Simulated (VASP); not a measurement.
A run of VASP 6.6.1 is set up as follows.

File INCAR:

```
SYSTEM = MoW2C4
PREC = Accurate
ENCUT = 600
EDIFF = 1E-7
ISMEAR = 0
SIGMA = 0.2
LREAL = .FALSE.
LASPH = .TRUE.
NELM = 120
ALGO = Normal
ISIF = 3
LWAVE = .FALSE.
LCHARG = .FALSE.
GGA = PE
IBRION = 2
NSW = 36
EDIFFG = -0.08
GGA_COMPAT = .FALSE.
NELMIN = 4
```

The input KPOINTS:

```
Automatic mesh
0
G
  5 5 5
  0 0 0
```

POSCAR

```
MoW2C4
1.0
   -2.5128031700      2.5128031700      4.8223359800
    2.5128031700     -2.5128031700      4.8223359800
    2.5128031700      2.5128031700     -4.8223359800
Mo W C
1 2 4
Direct
    0.5000000000      0.5000000000      0.0000000000
    0.8121708000      0.8121708000      0.0000000000
    0.1878292000      0.1878292000      0.0000000000
    0.5000000000      0.5000000000      0.5000000000
    0.0000000000      0.0000000000      0.5000000000
    0.5000000000      0.0000000000      0.0000000000
    0.0000000000      0.5000000000      0.0000000000
```

Potentials or basis: VASP PAW PBE potentials, release 64 (Mo_sv, W_sv, C).

The run is started by

```bash
$ cat potpaw_PBE.64/Mo_sv/POTCAR potpaw_PBE.64/W_sv/POTCAR potpaw_PBE.64/C/POTCAR > POTCAR
$ mpirun -np 1 vasp_std > vasp.out
```

Problem. What does it give for the band gap on the k mesh?

Solution. Zero (bands 29 and 30 overlap by 0.29 eV).

Problem. Predict the space group after relaxing (to 0.1 Å).

Solution. I4/mmm (No. 139).

Problem. Predict the relaxed volume.

Solution. 14.99 Å³/atom.

Final structure:
```yaml
crystal:
  lattice:
    - [-2.44783, 2.44783, 4.37762]
    - [2.44783, -2.44783, 4.37762]
    - [2.44783, 2.44783, -4.37762]
  atoms:
    - { symbol: Mo, position: [0.50000, 0.50000, 0.00000] }
    - { symbol: W, position: [0.85435, 0.85435, 0.00000] }
    - { symbol: W, position: [0.14565, 0.14565, 0.00000] }
    - { symbol: C, position: [0.50000, 0.50000, 0.50000] }
    - { symbol: C, position: [0.00000, 0.00000, 0.50000] }
    - { symbol: C, position: [0.50000, 0.00000, 0.00000] }
    - { symbol: C, position: [0.00000, 0.50000, 0.00000] }
```

Caveat: spin-orbit coupling is left out, which moves the levels of the heavy elements.

The PBE cell relaxation behind this (7 atoms in its input) took 36 min of wall time on one MPI rank of virtual AMD Turin. The host was shared with other jobs.
